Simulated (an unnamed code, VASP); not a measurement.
# One calculation of Ti3H, two programs

Contents of INCAR:

```
SYSTEM = Ti3H
PREC = Accurate ; ENCUT = 520
EDIFF = 1E-6 ; ISMEAR = 0
SIGMA = 0.1 ; LREAL = .FALSE.
LASPH = .TRUE. ; NELM = 60
ALGO = Normal ; ISIF = 2
LWAVE = .FALSE. ; LCHARG = .FALSE.
LDIPOL = .TRUE. ; IDIPOL = 3
DIPOL = 0.5 0.5 0.325 ; GGA = PE
NBANDS = 47
```

File KPOINTS:

```
regular mesh
0
G
  6 6 1
  0 0 0
```

POSCAR

```
Ti3H
1.0
    4.6037402166      0.0000000000      0.0000000000
   -2.3018701083      3.9869559800      0.0000000000
    0.0000000000      0.0000000000     22.4968207969
Ti H
6 2
Direct
    0.6666666667      0.3333333333      0.1778029010
    0.3333333333      0.6666666667      0.2195747826
    0.0000000000      0.0000000000      0.2613466643
    0.6666666667      0.3333333333      0.2980472831
    0.3333333333      0.6666666667      0.3304570154
    0.0000000000      0.0000000000      0.3776898467
    0.2757079166      0.7242920834      0.4688138334
    0.3909587501      0.6090412499      0.4688138334
```

Input for the unnamed code:

```yaml
crystal:
  lattice:
    - [4.6037402166, 0.0, 0.0]
    - [-2.3018701083, 3.98695598, 0.0]
    - [0.0, 0.0, 22.4968207969]
  atoms:
    - { symbol: Ti, position: [0.6666666667, 0.3333333333, 0.177802901] }
    - { symbol: Ti, position: [0.3333333333, 0.6666666667, 0.2195747826] }
    - { symbol: Ti, position: [0.0, 0.0, 0.2613466643] }
    - { symbol: Ti, position: [0.6666666667, 0.3333333333, 0.2980472831] }
    - { symbol: Ti, position: [0.3333333333, 0.6666666667, 0.3304570154] }
    - { symbol: Ti, position: [0.0, 0.0, 0.3776898467] }
    - { symbol: H, position: [0.2757079166, 0.7242920834, 0.4688138334] }
    - { symbol: H, position: [0.3909587501, 0.6090412499, 0.4688138334] }
basis:
  ecutwfc: 420
kpoints:
  mp_grid: { grid: [6, 6, 1] }
hamiltonian:
  xc: pbe
  pseudopotentials: { kind: paw, paw: { folder: soft_1 } }
scf:
  occupations: { method: gaussian, width: 0.1 }
output:
  forces: true
  eigenvalues: true
efield:
  axis: 3
  dipole_correction: true
  ramp_width: 0.04
```

Alike in both runs: task single point; functional PBE; k mesh 6 × 6 × 1; occupations gaussian, width 0.1 eV; no spin polarisation.

|  | VASP | unnamed code |
| --- | --- | --- |
| version | VASP 6.6.1 | unnamed code |
| potentials or method | VASP PAW PBE potentials, release 64 (Ti_sv, H) | scalar-relativistic, plane waves, PAW |
| plane-wave cutoff (eV) | 520 | 420 |
| valence electrons in the cell | 74 | 74 |

The unnamed code gave:

- gap on the k mesh at the Fermi level (eV): none
- rms of the force components (eV/Å): 0.860

Problem. What did VASP give for the same quantities?

Solution. gap on the k mesh at the Fermi level (eV): none; rms of the force components (eV/Å): 0.861.

Atom by atom the forces differ by 0.005 eV/Å (rms over components). A gap of «none» marks a metal or a gap that the smearing closes. With one functional, cell and mesh, what is left measures potentials, basis and numerics.

Cost of the runs:

|  | unnamed code | VASP |
| --- | --- | --- |
| wall time | 28 s | not given |
| run on | 1 thread | 1 core |
| processor | Intel Xeon Platinum 8488C (Sapphire Rapids) | Intel Xeon 6975P-C (Granite Rapids) |
| launch command | `dft run input.yaml --threads 1 --pin off --max-ram 3072MiB --backend cpu --events-out ev --progress --plain --runs-dir out` | `mpirun -np 1 vasp_std > vasp.out` |

Each run was timed once on a host shared with other jobs, which can slow it. A run may also have computed things that aren't shown. The unnamed code was a development build. These times show the scale of the cost.
